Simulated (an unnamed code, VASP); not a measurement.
**Two plane-wave programs on MgO**

```
CELL_PARAMETERS angstrom
5.08522 0.00000 0.00000
0.00000 3.17826 0.00000
0.00000 0.00000 5.50491
ATOMIC_POSITIONS crystal
Mg 0.00000 0.00000 0.00000
Mg 0.00000 0.50000 0.50000
O 0.76000 0.00000 0.66667
O 0.24000 0.00000 0.33333
```

Change from the starting cell: ordered vacancies on the anion sites of cadmium iodide (P2/m, No. 10).

Alike in both runs: task single point; functional PBE; k mesh 4 × 6 × 4; occupations gaussian, width 0.1 eV; collinear spin.

|  | VASP | unnamed code |
| --- | --- | --- |
| version | VASP 6.6.1 | unnamed code |
| potentials or method | VASP PAW PBE potentials, release 64 (Mg, O) | scalar-relativistic, plane waves, PAW |
| plane-wave cutoff (eV) | 520 | 420 |
| valence electrons in the cell | 16 | 32 |

VASP gave:

* gap on the k mesh at the Fermi level (eV): none
* pressure (GPa): -10.2
* traceless stress, the component that is largest in VASP (GPa): 6.75
* rms of the force components (eV/Å): 1.399
* net moment per atom (μB): 0.00

Estimate the unnamed code's values.

gap on the k mesh at the Fermi level (eV): none; pressure (GPa): -10.1; traceless stress, the component that is largest in VASP (GPa): 6.80; rms of the force components (eV/Å): 1.397; net moment per atom (μB): 0.00.

Atom by atom the forces differ by 0.005 eV/Å (rms over components). A gap of «none» marks a metal or a gap that the smearing closes. VASP's potentials hold 16 valence electrons a cell and the unnamed code's 32, so a difference there can come from the potentials and not from the codes. The unnamed code's warnings: seeded moment not kept.

How long it took:

|  | VASP | unnamed code |
| --- | --- | --- |
| wall time | not given | 12 s |
| run on | 1 core | 1 thread |
| processor | Intel Xeon Platinum 8488C (Sapphire Rapids) | Intel Xeon at 2.7 GHz |
| launch command | `mpirun -np 1 vasp_std > vasp.out` | `dft run input.yaml --threads 1 --pin off --max-ram 2560MiB --backend cpu --events-out ev --progress --plain --runs-dir out` |

Each time is that of a single run on a host shared with other jobs, which can slow it. A run may also have computed things that aren't shown. The unnamed code was a development build. These times show the scale of the cost.
